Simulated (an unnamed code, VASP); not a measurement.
# WC: VASP beside the unnamed code

Contents of INCAR:

```
  ALGO = Normal
  EDIFF = 1E-6
  ENCUT = 520
  GGA = PE
  ISIF = 2
  ISMEAR = -1
  LASPH = T
  LCHARG = T
  LELF = T
  LREAL = F
  LVHAR = T
  LWAVE = F
  NBANDS = 16
  NELM = 80
  PREC = Accurate
  SIGMA = 0.05
```

Contents of KPOINTS:

```
k-points
0
Gamma
  13 13 12
```

Contents of POSCAR:

```
WC
1.0
    2.9005014360     -0.0145025072     -0.0145025072
   -1.4628102576      2.5191591809     -0.0053082861
   -0.0141450000     -0.0141450000      2.8290000000
W C
1 1
Direct
    0.0000000000      0.0000000000      0.0000000000
    0.6666666667      0.3333333333      0.5000000000
```

Input for the unnamed code:

```yaml
crystal:
  lattice:
    - [2.900501436, -0.0145025072, -0.0145025072]
    - [-1.4628102576, 2.5191591809, -0.0053082861]
    - [-0.014145, -0.014145, 2.829]
  atoms:
    - { symbol: W, position: [0.0, 0.0, 0.0] }
    - { symbol: C, position: [0.6666666667, 0.3333333333, 0.5] }
kpoints:
  mp_grid: { grid: [13, 13, 12] }
  band_path:
    path:
      - [0.0, 0.0, 0.0]
      - [0.0, 0.0, 0.5]
      - [-0.5, 0.5, 0.0]
      - [0.0, 0.0, 0.0]
      - [0.0, -0.5, 0.0]
      - [-0.5, 0.0, 0.5]
      - [0.0, 0.0, 0.0]
      - [-0.5, 0.0, 0.0]
      - [0.0, -0.5, 0.5]
    npoints: 5
scf:
  occupations: { method: fermi_dirac, width: 0.05 }
hamiltonian:
  xc: pbe
  pseudopotentials: { kind: all_electron, lapw: { basis_error: 0.001 } }
output:
  forces: true
  stress: true
  eigenvalues: true
```

Change from the starting cell: equal xy, yz and zx shear strains of -1 %.

Alike in both runs: task single point; functional PBE; k mesh 13 × 13 × 12; occupations fermi-dirac, width 0.05 eV; no spin polarisation.

```csv
,VASP,unnamed code
version,VASP 6.6.1,unnamed code
potentials or method,"VASP PAW PBE potentials, release 64 (W_sv, C), cutoff 520 eV","all-electron LAPW, scalar-relativistic"
```

|  | VASP | unnamed code | unnamed code less VASP |
| --- | --- | --- | --- |
| pressure (GPa) | 9.7 | 8.6 | -1.08 |
| traceless stress, the component that is largest in VASP (GPa) | 3.26 | 3.24 | -0.020 |
| rms of the force components (eV/Å) | 0.040 | 0.039 | -0.0010 |

Atom by atom the forces differ by 0.001 eV/Å (rms over components). The unnamed code ran all-electron here, and VASP with PAW potentials.

Neither program's run includes spin-orbit coupling.

Run times:

|  | VASP | unnamed code |
| --- | --- | --- |
| wall time | not given | 5.4 min |
| run on | 1 core | 1 thread |
| processor | Intel Xeon 6975P-C (Granite Rapids) | Intel Xeon Platinum 8488C (Sapphire Rapids) |
| launch command | `mpirun -np 1 vasp_std > vasp.out` | `dft run input.yaml --threads 1 --pin off --max-ram 3072MiB --backend cpu --events-out ev --progress --plain --runs-dir out` |

Each run was timed once on a shared host, so it is rough. A time includes anything else that the run computed. The unnamed code was a development build. These times show the scale of the cost.
